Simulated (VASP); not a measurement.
# BaB in VASP: notebook

Runs on BaB. Level: PBEsol. Tasks: single point.

Program: VASP 6.6.1. These are calculated values, not measurements. Logs are shortened: lines on timing, memory, paths and dates and some standing lists are left out, and cuts for length are marked.

### Step 1. The cell of the first run

The structure is tetragonal, space group I4/mmm (No. 139). Conventional cell: a = 4.265 Å, b = 4.265 Å, c = 5.911 Å, α = 90.00°, β = 90.00°, γ = 90.00°. Within 3.9 Å of Ba (site symmetry 4/mmm) lie 6 B at 2.96 to 3.02 Å. B (site symmetry 4/mmm) has 6 Ba at 2.96 to 3.02 Å within 3.9 Å.

### Step 2. Single point, PBEsol

INCAR reads:

```
  PREC = Accurate
  ENCUT = 500
  EDIFF = 1E-6
  ISMEAR = 0
  SIGMA = 0.05
  LREAL = False
  LASPH = True
  NELM = 120
  ALGO = Normal
  ISIF = 2
  LWAVE = False
  LCHARG = False
  GGA = PS
  NBANDS = 14
  GGA_COMPAT = False
```

KPOINTS reads:

```
regular mesh
0
Gamma
  10 10 10
```

POSCAR reads:

```
BaB
1.0
    0.0000000000      3.0158840117      2.9555663315
    3.0158840117      0.0000000000      2.9555663315
    3.0158840117      3.0158840117      0.0000000000
Ba B
1 1
Direct
    0.5000000000      0.5000000000      0.5000000000
    0.0000000000      0.0000000000      0.0000000000
```

Potentials or basis: VASP PAW PBE potentials, release 64 (Ba_sv, B).

Run with:

```
$ cat potpaw_PBE.64/Ba_sv/POTCAR potpaw_PBE.64/B/POTCAR > POTCAR
$ mpirun -np 1 vasp_std > vasp.out
```

OUTCAR:

```text
PREC = Accurate
   ENCUT = 500
   EDIFF = 1E-6
   ISMEAR = 0
   LREAL = False
   LASPH = True
   NELM = 120
   ISIF = 2
   GGA = PS

 ion  position               nearest neighbor table
   1  0.500  0.500  0.500-   2 2.96   2 2.96   2 3.02   2 3.02   2 3.02   2 3.02
   2  0.000  0.000  0.000-   1 2.96   1 2.96   1 3.02   1 3.02   1 3.02   1 3.02

  LATTYP: Found a body centered tetragonal cell.
 ALAT       =     4.2651040719
 C/A-ratio  =     1.3859292911

  Lattice vectors:

 A1 = (   0.0000000000,  -3.0158840117,  -2.9555663315)
 A2 = (   0.0000000000,   3.0158840117,  -2.9555663315)
 A3 = (   3.0158840117,   0.0000000000,   2.9555663315)

Analysis of symmetry for initial positions (statically):
=====================================================================
 Subroutine PRICEL returns:
 Original cell was already a primitive cell.

 Routine SETGRP: Setting up the symmetry group for a
 body centered tetragonal supercell.

 Subroutine GETGRP returns: Found 16 space group operations
 (whereof 16 operations were pure point group operations)
 out of a pool of 16 trial point group operations.

The static configuration has the point symmetry D_4h.

Analysis of symmetry for dynamics (positions and initial velocities):
=====================================================================
 Subroutine PRICEL returns:
 Original cell was already a primitive cell.

 Routine SETGRP: Setting up the symmetry group for a
 body centered tetragonal supercell.

 Subroutine GETGRP returns: Found 16 space group operations
 (whereof 16 operations were pure point group operations)
 out of a pool of 16 trial point group operations.

The dynamic configuration has the point symmetry D_4h.

 Subroutine INISYM returns: Found 16 space group operations
 (whereof 16 operations are pure point group operations),
 and found     1 'primitive' translations

----------------------------------------------------------------------------------------

                                     Primitive cell

  volume of cell :      53.7650

  direct lattice vectors                    reciprocal lattice vectors
     0.000000000  3.015884012  2.955566332    -0.165788869  0.165788869  0.169172316
     3.015884012  0.000000000  2.955566332     0.165788869 -0.165788869  0.169172316
     3.015884012  3.015884012  0.000000000     0.165788869  0.165788869 -0.169172316

  length of vectors
     4.222668435  4.222668435  4.265104072     0.289121377  0.289121377  0.289121377

  position of ions in fractional coordinates (direct lattice)
     0.500000000  0.500000000  0.500000000
     0.000000000  0.000000000  0.000000000

  ion indices of the primitive-cell ions
   primitive index   ion index
                 1           1
                 2           2

----------------------------------------------------------------------------------------

 KPOINTS: regular mesh

Automatic generation of k-mesh.
 Grid dimensions read from file:
 generate k-points for:   10   10   10

 Generating k-lattice:

  Cartesian coordinates                     Fractional coordinates (reciprocal lattice)
    -0.016578887  0.016578887  0.016917232     0.100000000  0.000000000  0.000000000
     0.016578887 -0.016578887  0.016917232     0.000000000  0.100000000  0.000000000
     0.016578887  0.016578887 -0.016917232     0.000000000  0.000000000  0.100000000

  Length of vectors
     0.028912138  0.028912138  0.028912138

  Shift w.r.t. Gamma in fractional coordinates (k-lattice)
     0.000000000  0.000000000  0.000000000

 Subroutine IBZKPT returns following result:
 ===========================================

 Found    102 irreducible k-points:

 Following reciprocal coordinates:
            Coordinates               Weight
  0.000000  0.000000  0.000000      1.000000
  0.100000 -0.000000  0.000000      8.000000
  0.200000 -0.000000  0.000000      8.000000
  0.300000 -0.000000  0.000000      8.000000
  0.400000 -0.000000  0.000000      8.000000
  0.500000 -0.000000  0.000000      4.000000
[... 16 lines left out ...]
  0.300000  0.300000  0.000000      2.000000
  0.400000  0.300000  0.000000      8.000000
 [... further k-points ...]
   k-points           NKPTS =    102   k-points in BZ     NKDIM =    102   number of bands    NBANDS=     14
   number of dos      NEDOS =    301   number of ions     NIONS =      2
   total plane-waves  NPLWV =  32768
   dimension x,y,z NGX =    32 NGY =   32 NGZ =   32
   dimension x,y,z NGXF=    64 NGYF=   64 NGZF=   64
   ions per type =               1   1
   NGX,Y,Z   is equivalent  to a cutoff of  12.60, 12.60, 12.47 a.u.
   NGXF,Y,Z  is equivalent  to a cutoff of  25.20, 25.20, 24.95 a.u.
 SYSTEM =  unknown system
   PREC   = accura    normal or accurate (medium, high low for compatibility)
   ISTART =      0    job   : 0-new  1-cont  2-samecut
   ICHARG =      2    charge: 1-file 2-atom 10-const
   ISPIN  =      1    spin polarized calculation?
   LNONCOLLINEAR =      F non collinear calculations
   LSORBIT =      F    spin-orbit coupling
   LASPH  =      T    aspherical Exc in radial PAW
   ENCUT  =  500.0 eV  36.75 Ry    6.06 a.u.   7.70  7.70  7.78*2*pi/ulx,y,z
   NELM   =    120;   NELMIN=  2; NELMDL= -5     # of ELM steps
   EDIFF  = 0.1E-05   stopping-criterion for ELM
   LREAL  =      F    real-space projection
   EDIFFG = 0.1E-04   stopping-criterion for IOM
   NSW    =      0    number of steps for IOM
   IBRION =     -1    ionic relax: 0-MD 1-quasi-New 2-CG
   NFREE  =      0    steps in history (QN), initial steepest desc. (CG)
   ISIF   =      2    stress and relaxation
   ISYM   =      2    0-nonsym 1-usesym 2-fastsym
   POTIM  = 0.5000    time-step for ionic-motion
   TEBEG  =    0.0;   TEEND  =   0.0 temperature during run
   PSTRESS=    0.0 pullay stress
   NELECT =      13.0000    total number of electrons
   NUPDOWN=      -1.0000    fix difference up-down
   EMIN   =  10.00;   EMAX   =-10.00  energy-range for DOS
   EFERMI =   0.00;   METHOD = LEGACY
   ISMEAR =     0;   SIGMA  =   0.05  broadening in eV -4-tet -1-fermi 0-gaus
   EFERMI_NEDOS =   21; number of points for ismear=-14 and -15
   IALGO  =     38    algorithm
   IMIX   =      4    mixing-type and parameters
     AMIX     =   0.40;   BMIX     =  1.00
     AMIX_MAG =   1.60;   BMIX_MAG =  1.00
  volume/ion in A,a.u.               =      26.88       181.41
  Fermi-wavevector in a.u.,A,eV,Ry     =   1.019896  1.927324 14.152619  1.040188
  Thomas-Fermi vector in A             =   2.153436
   LORBIT       =      0    0 simple, 1 ext, 2 COOP (PROOUT), +10 PAW based schemes
   GGA     = PS    functional components
   LHFCALC =     F    Hartree Fock is set to
   AEXX    =    0.0000 exact exchange contribution
   IVDW    =     0    specifies the selected vdW correction
   LEPSILON=     F    determine dielectric tensor
   LRPA    =     F    only Hartree local field effects (RPA)
 non-spin polarized calculation
 Gauss-broadening in eV      SIGMA  =   0.05
  energy-cutoff  :      500.00
  volume of cell :       53.77
 maximum number of plane-waves:      1395
   NGX = 15   NGY = 15   NGZ = 15

 number of electron      13.0000000 magnetization

 Free energy of the ion-electron system (eV)
  ---------------------------------------------------
  ext. energy  EPLUGINS =         0.00000000
  ---------------------------------------------------
  free energy    TOTEN  =        -6.48729991 eV

  energy without entropy =       -6.48337123  energy(sigma->0) =       -6.48533557

 E-fermi :   2.2999     XC(G=0):  -9.1546

 val. band max:        2.2985633544   @ k =   0.5000   0.0000   0.2000
 cond. band min:       2.3051671686   @ k =   0.2000  -0.0000   0.0000
 fundamental gap:      0.0066038141
 Fermi energy:         2.2998944008

 k-point     1 :       0.0000    0.0000    0.0000
  band No.  band energies     occupation
      1     -24.8690      2.00000
      2      -9.7938      2.00000
      3      -9.7641      2.00000
      4      -9.7641      2.00000
      5      -3.9230      2.00000
      6       3.8695      0.00000
      7       3.8695      0.00000
      8       3.9721      0.00000
      9       4.9656      0.00000
     10       4.9656      0.00000
     11       5.1321      0.00000
     12       6.4993      0.00000
     13       6.6207      0.00000
     14       7.6677      0.00000

 k-point     2 :       0.1000   -0.0000    0.0000
  band No.  band energies     occupation
      1     -24.8599      2.00000
      2      -9.8979      2.00000
      3      -9.7879      2.00000
      4      -9.7737      2.00000
      5      -3.7308      2.00000
      6       3.3052      0.00000
      7       3.4529      0.00000
      8       3.5296      0.00000
      9       5.1940      0.00000
     10       5.2047      0.00000
     11       5.3235      0.00000
     12       7.0489      0.00000
     13       7.1776      0.00000
     14       8.0434      0.00000

 k-point     3 :       0.2000   -0.0000    0.0000
  band No.  band energies     occupation
      1     -24.8362      2.00000
      2     -10.1884      2.00000
      3      -9.8061      2.00000
      4      -9.7986      2.00000
      5      -3.2352      2.00000
      6       2.3052      0.88145
      7       2.7697      0.00000
      8       2.8244      0.00000
      9       5.4939      0.00000
     10       5.7673      0.00000
     11       5.8206      0.00000
     12       8.2498      0.00000
     13       8.3500      0.00000
     14       8.8903      0.00000
[... 324 lines left out ...]
 k-point    23 :       0.3000    0.3000    0.0000
  band No.  band energies     occupation
      1     -24.7826      2.00000
      2     -10.4322      2.00000
      3      -9.9985      2.00000
      4      -9.9985      2.00000
      5      -2.9873      2.00000
      6       1.6356      2.00000
      7       3.3169      0.00000
      8       3.3853      0.00000
      9       3.3853      0.00000
     10       7.4468      0.00000
     11       8.3216      0.00000
     12       8.3328      0.00000
     13       8.3328      0.00000
     14      11.9821      0.00000

 k-point    24 :       0.4000    0.3000    0.0000
  band No.  band energies     occupation
      1     -24.7631      2.00000
      2     -10.5423      2.00000
      3     -10.0641      2.00000
      4     -10.0347      2.00000
      5      -3.0147      2.00000
      6       1.9177      2.00000
      7       2.7653      0.00000
      8       3.2396      0.00000
      9       3.8281      0.00000
     10       8.0729      0.00000
     11       8.7496      0.00000
     12       8.8340      0.00000
     13       8.9673      0.00000
     14      11.8087      0.00000

 [... further k-points ...]
[... 5 lines left out ...]
  --------------------------------------------------------------------------------------
  -------------------------------------------------------------------------------------
  Total        0.4028295      0.4028295      0.5343762      0.0000000      0.0000000      0.0000000
  in kB       12.0041616     12.0041616     15.9242020      0.0000000      0.0000000      0.0000000
  external PRESSURE =      13.3108418 kB  Pullay stress =       0.0000000 kB

 VOLUME and BASIS-vectors are now :
 -----------------------------------------------------------------------------
  energy-cutoff  :      500.00
  volume of cell :       53.77
      direct lattice vectors                 reciprocal lattice vectors
     0.000000000  3.015884012  2.955566332    -0.165788869  0.165788869  0.169172316
     3.015884012  0.000000000  2.955566332     0.165788869 -0.165788869  0.169172316
     3.015884012  3.015884012  0.000000000     0.165788869  0.165788869 -0.169172316

 POSITION                                       TOTAL-FORCE (eV/Angst)
 -----------------------------------------------------------------------------------
      3.01588      3.01588      2.95557        -0.000000     -0.000000      0.000000
      0.00000      0.00000      0.00000         0.000000      0.000000      0.000000
 -----------------------------------------------------------------------------------
    total drift:                                0.000000     -0.000000      0.000000

  FREE ENERGIE OF THE ION-ELECTRON SYSTEM (eV)
  ---------------------------------------------------
  free  energy   TOTEN  =        -6.4872999133 eV

  energy  without entropy=       -6.4833712324  energy(sigma->0) =       -6.48533557
```

Run time: 34 s. Hardware: 1 thread of Intel Xeon (Emerald Rapids), shared host; peak memory 0.23 GiB.

Results:

| Item | Value |
| --- | --- |
| Free energy | -6.4873 eV |
| Pressure | 1.3 GPa |
| Band gap on the k mesh | zero (an odd number of electrons rules out a gap without spin polarisation) |

Stress tensor (GPa, compression positive):
```
1.20 0.00 0.00
0.00 1.20 0.00
0.00 0.00 1.59
```

Levels at points of the mesh, in eV from the Fermi level:
| k point | band 2 | band 3 | band 4 | band 5 | band 6 | band 7 | band 8 | band 9 | band 10 | band 11 |
| --- | --- | --- | --- | --- | --- | --- | --- | --- | --- | --- |
| (0.00, 0.00, 0.00) | -12.09 | -12.06 | -12.06 | -6.22 | 1.57 | 1.57 | 1.67 | 2.67 | 2.67 | 2.83 |
| (0.50, 0.00, 0.00) | -13.13 | -12.16 | -12.15 | -4.02 | -2.07 | -0.58 | -0.57 | 5.47 | 5.57 | 5.68 |
| (0.50, 0.50, 0.00) | -12.95 | -12.42 | -12.42 | -5.73 | 0.44 | 0.73 | 1.35 | 1.35 | 5.85 | 7.01 |
| (0.50, 0.00, 0.50) | -12.92 | -12.43 | -12.37 | -5.73 | 0.47 | 0.57 | 1.35 | 1.47 | 5.80 | 6.94 |

Caveat: the PAW data sets were made with another functional, which shifts forces and pressure a little; spin-orbit coupling is left out, which moves the levels of the heavy elements; an odd number of electrons without spin polarisation forces a metal; a magnetic or distorted state may lie lower.

### Step 3. Single point, PBEsol (28.53 Å³/atom)

This run uses another cell than the first one, of 28.53 Å³/atom.

INCAR reads:

```
ALGO = Normal ; EDIFF = 1E-6
ENCUT = 500 ; GGA = PS
GGA_COMPAT = F ; ISIF = 2
ISMEAR = 0 ; LASPH = T
LCHARG = F ; LREAL = F
LWAVE = F ; NBANDS = 14
NELM = 120 ; PREC = Accurate
SIGMA = 0.05
```

KPOINTS reads:

```
k-points
0
Gamma
  10 10 10
```

POSCAR reads:

```
BaB
1.0
    0.0000000000      3.0555712473      3.0555712473
    3.0555712473      0.0000000000      3.0555712473
    3.0555712473      3.0555712473      0.0000000000
Ba B
1 1
Direct
    0.5000000000      0.5000000000      0.5000000000
    0.0000000000      0.0000000000      0.0000000000
```

Potentials or basis: VASP PAW PBE potentials, release 64 (Ba_sv, B).

Run with:

```
$ cat potpaw_PBE.64/Ba_sv/POTCAR potpaw_PBE.64/B/POTCAR > POTCAR
$ mpirun -np 1 vasp_std > vasp.out
```

It took 18 s on 1 thread of Intel Xeon 8481C, shared host; peak memory 0.19 GiB.

It converged, with:

```yaml
Free_energy: -6.4959 eV
Pressure: -0.5 GPa
Band_gap_on_the_k_mesh: zero (an odd number of electrons rules out a gap without spin polarisation)
```

Levels at points of the mesh, in eV from the Fermi level:
| k point | band 2 | band 3 | band 4 | band 5 | band 6 | band 7 | band 8 | band 9 | band 10 | band 11 |
| --- | --- | --- | --- | --- | --- | --- | --- | --- | --- | --- |
| (0.00, 0.00, 0.00) | -12.21 | -12.21 | -12.21 | -6.17 | 1.53 | 1.53 | 1.53 | 2.69 | 2.69 | 2.69 |
| (0.50, 0.00, 0.00) | -13.09 | -12.28 | -12.28 | -4.20 | -1.99 | -0.49 | -0.49 | 5.23 | 5.34 | 5.48 |
| (0.50, 0.50, 0.00) | -12.92 | -12.49 | -12.49 | -5.63 | 0.43 | 0.56 | 1.26 | 1.26 | 5.59 | 6.71 |

Caveat: the PAW data sets were made with another functional, which shifts forces and pressure a little; spin-orbit coupling is left out, which moves the levels of the heavy elements; an odd number of electrons without spin polarisation forces a metal; a magnetic or distorted state may lie lower.

(Continued in part 2 of 2.)
